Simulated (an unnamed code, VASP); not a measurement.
# CaSi2N3 in VASP and in the unnamed code

```
Ca Si N
1.0
     5.20534    0.00000    0.00000
    -2.60267    4.50796    0.00000
     0.00000    0.00000    2.60425
Ca Si N
1 2 3
Cartesian
  0.0000 0.0000 1.3021
  2.6027 1.5027 1.3021
  0.0000 3.0053 1.3021
  -1.3013 2.2540 0.0000
  1.3013 2.2540 0.0000
  2.6027 0.0000 0.0000
```

Change from the starting cell: species swapped into the DyB2Rh3 type (P6/mmm, No. 191).

Alike in both runs: functional PBE; k mesh 6 × 6 × 6; occupations gaussian, width 0.1 eV; no spin polarisation.

The unnamed code relaxed the structure, and its values are those at the end. VASP's run is a single point on that final structure, the one shown.

```csv
,VASP,unnamed code
version,VASP 6.6.1,unnamed code
potentials or method,"VASP PAW PBE potentials, release 64 (Ca_sv, Si, N)","scalar-relativistic, plane waves, PAW"
plane-wave cutoff (eV),520,420
valence electrons in the cell,33,33
```

|  | VASP | unnamed code | unnamed code less VASP |
| --- | --- | --- | --- |
| gap on the k mesh at the Fermi level (eV) | none | none | - |
| pressure (GPa) | -0.1 | -0.4 | -0.26 |

A gap of «none» marks a metal or a gap that the smearing closes.

The k mesh is coarse, so the values compare programs but aren't converged.

How long it took:

|  | VASP | unnamed code |
| --- | --- | --- |
| wall time | not given | 30 s |
| run on | 1 core | 1 thread |
| processor | virtual AMD Turin | Arm Neoverse V1 |
| launch command | `mpirun -np 1 vasp_std > vasp.out` | `dft run input.yaml --threads 1 --pin off --max-ram 2560MiB --backend cpu --events-out ev --progress --plain --runs-dir out` |

Each time is that of a single run on a shared host, so it is rough. The unnamed code's time covers its whole relaxation, of 8 steps. The unnamed code was a development build. These times show the scale of the cost.
